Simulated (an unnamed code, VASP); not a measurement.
One calculation of C, two programs

```
C
1.0
     0.00000    2.12676    3.56176
     1.22792    0.00000    3.56176
     1.22792    2.12676    0.00000
C
2
Cartesian
  1.2279 0.7091 3.5618
  1.2279 3.5444 3.5618
```

Alike in both runs: functional r2SCAN; k mesh 14 × 14 × 14; occupations gaussian, width 0.02 eV; no spin polarisation.

The unnamed code relaxed the structure, and its values are those at the end. VASP's run is a single point on that final structure, the one shown.

```csv
,VASP,unnamed code
version,VASP 6.6.1,unnamed code
potentials or method,"VASP PAW PBE potentials, release 64 (C)","scalar-relativistic, plane waves, PAW"
plane-wave cutoff (eV),520,500
valence electrons in the cell,8,8
```

```csv
,VASP,unnamed code,unnamed code less VASP
gap on the k mesh at the Fermi level (eV),0.64,0.64,-0.001
least direct gap on the mesh (eV),0.76,0.76,-0.001
pressure (GPa),0.6,0.0,-0.64
```

VASP's potentials were made for PBE, not for r2SCAN.

How long it took:

|  | unnamed code | VASP |
| --- | --- | --- |
| wall time | 39 s | not given |
| run on | 1 thread | 1 core |
| processor | Intel Xeon 6975P-C (Granite Rapids) | AMD EPYC 7R43 (Zen 3) |
| launch command | `dft run input.yaml --threads 1 --pin off --max-ram 2560MiB --backend cpu --events-out ev --progress --plain --runs-dir out` | `mpirun -np 1 vasp_std > vasp.out` |

Each time is that of a single run on a shared host, so it is rough. The unnamed code's time covers its whole relaxation, of 8 steps. The unnamed code was a development build. These times show the scale of the cost.
